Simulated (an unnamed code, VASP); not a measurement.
**CuO2 in VASP and in the unnamed code**

Contents of POSCAR:

```
CuO2
1.0
    3.6651294494      0.0000000000      0.0000000000
    0.0000000000      3.6651294494      0.0000000000
    0.0000000000      0.0000000000      5.2763758404
Cu O
2 4
Direct
    0.0000000000      0.0000000000      0.0000000000
    0.5000000000      0.5000000000      0.5000000000
    0.0000000000      0.5000000000      0.2030000000
    0.0000000000      0.5000000000      0.7030000000
    0.5000000000      0.0000000000      0.2970000000
    0.5000000000      0.0000000000      0.7970000000
```

File INCAR.step1:

```
PREC     = Accurate       # precision mode
ENCUT    = 660            # plane-wave cutoff, eV
ISMEAR   = 0              # smearing method
SIGMA    = 0.1            # smearing width, eV
LREAL    = False          # projectors in reciprocal space
LASPH    = True           # aspherical terms in the spheres
NELM     = 200            # most SCF steps
ISPIN    = 2              # spin polarisation
MAGMOM   = 0.88 0.88 1.21 1.21 1.21 1.21 # initial moments
LMAXMIX  = 4              # l up to which the mixer works
GGA      = PE             # functional
ALGO     = Normal         # electronic algorithm
EDIFF    = 1E-5           # SCF threshold, eV
LWAVE    = True           # write WAVECAR
LCHARG   = False          # write CHGCAR
GGA_COMPAT= False        
IBRION   = 2              # ionic algorithm
ISIF     = 3              # what is computed and relaxed
EDIFFG   = -0.005         # ionic threshold
NELMIN   = 4            
NSW      = 100            # ionic steps
KPAR     = 4
```

INCAR.step2

```
PREC     = Accurate       # precision mode
ENCUT    = 660            # plane-wave cutoff, eV
EDIFF    = 1E-7           # SCF threshold, eV
ISMEAR   = 0              # smearing method
SIGMA    = 0.1            # smearing width, eV
LREAL    = False          # projectors in reciprocal space
LASPH    = True           # aspherical terms in the spheres
NELM     = 200            # most SCF steps
ALGO     = Normal         # electronic algorithm
ISIF     = 3              # what is computed and relaxed
LWAVE    = False          # write WAVECAR
LCHARG   = False          # write CHGCAR
ISPIN    = 2              # spin polarisation
MAGMOM   = 0.88 0.88 1.21 1.21 1.21 1.21 # initial moments
LORBIT   = 11             # projections on sites
LMAXMIX  = 4              # l up to which the mixer works
METAGGA  = R2SCAN         # meta-GGA
LMIXTAU  = True         
IBRION   = 2              # ionic algorithm
NSW      = 90             # ionic steps
EDIFFG   = -0.04          # ionic threshold
ISTART   = 1            
GGA_COMPAT= False        
NELMIN   = 4            
KPAR     = 4
```

Contents of KPOINTS:

```
regular mesh
0
Gamma
  6 6 4
```

Input for the unnamed code:

```yaml
crystal:
  lattice:
    - [3.6651294494, 0.0, 0.0]
    - [0.0, 3.6651294494, 0.0]
    - [0.0, 0.0, 5.2763758404]
  atoms:
    - { symbol: Cu, position: [0.0, 0.0, 0.0], spin: 0.88 }
    - { symbol: Cu, position: [0.5, 0.5, 0.5], spin: 0.88 }
    - { symbol: O, position: [0.0, 0.5, 0.203], spin: 1.21 }
    - { symbol: O, position: [0.0, 0.5, 0.703], spin: 1.21 }
    - { symbol: O, position: [0.5, 0.0, 0.297], spin: 1.21 }
    - { symbol: O, position: [0.5, 0.0, 0.797], spin: 1.21 }
basis:
  ecutwfc: 500
kpoints:
  mp_grid: { grid: [6, 6, 4] }
hamiltonian:
  xc: r2scan
scf:
  occupations: { method: gaussian, width: 0.1 }
  lower_state_search: "off"
output:
  forces: true
  stress: true
  eigenvalues: true
  populations: true
magnetization:
  spin_polarized: true
relax:
  adjacent_minimum: "off"
  f_tol: 0.04
  max_steps: 70
  cell: { stress_tol: 0.4 }
```

Alike in both runs: task relaxation of cell and atoms; functional r2SCAN; k mesh 6 × 6 × 4; occupations gaussian, width 0.1 eV; collinear spin.

```csv
,VASP,unnamed code
version,VASP 6.6.1,unnamed code
potentials or method,"VASP PAW PBE potentials, release 64 (Cu, O)","scalar-relativistic, plane waves, PAW"
plane-wave cutoff (eV),660,500
valence electrons in the cell,46,62
```

```tsv
	VASP	unnamed code	unnamed code less VASP
gap on the k mesh at the Fermi level, each at its own relaxed structure (eV)	none	none	-
net moment per atom (μB)	1.00	1.00	-0.001
size of the moment on the site where the two differ most (μB)	0.82	0.93	+0.104
relaxed volume (Å³/atom)	9.37	9.35	-0.022
relaxed length of the cell vector where the two differ most in proportion (Å)	4.824	4.817	-0.0075
```

VASP's potentials were made for PBE, not for r2SCAN. Site moments also hang on the region over which each program counts them. A gap of «none» marks a metal or a gap that the smearing closes. VASP's potentials hold 46 valence electrons a cell and the unnamed code's 62, so a difference there can come from the potentials and not from the codes.

Noted on VASP's run: the volume moved by over 15 %.

Cost of the runs:

|  | VASP | unnamed code |
| --- | --- | --- |
| wall time | not given | 245 s |
| run on | 4 cores (one MPI rank each) | 1 thread |
| processor | virtual AMD Turin | Arm Neoverse V1 |
| launch command | `mpirun -np 4 vasp_std > vasp.out` | `dft run input.yaml --threads 1 --pin off --max-ram 3072MiB --backend cpu --events-out ev --progress --plain --runs-dir out` |

Each run was timed once on a shared host, so it is rough. The unnamed code's time covers its whole relaxation, of 6 steps. The unnamed code was a development build. These times show the scale of the cost.
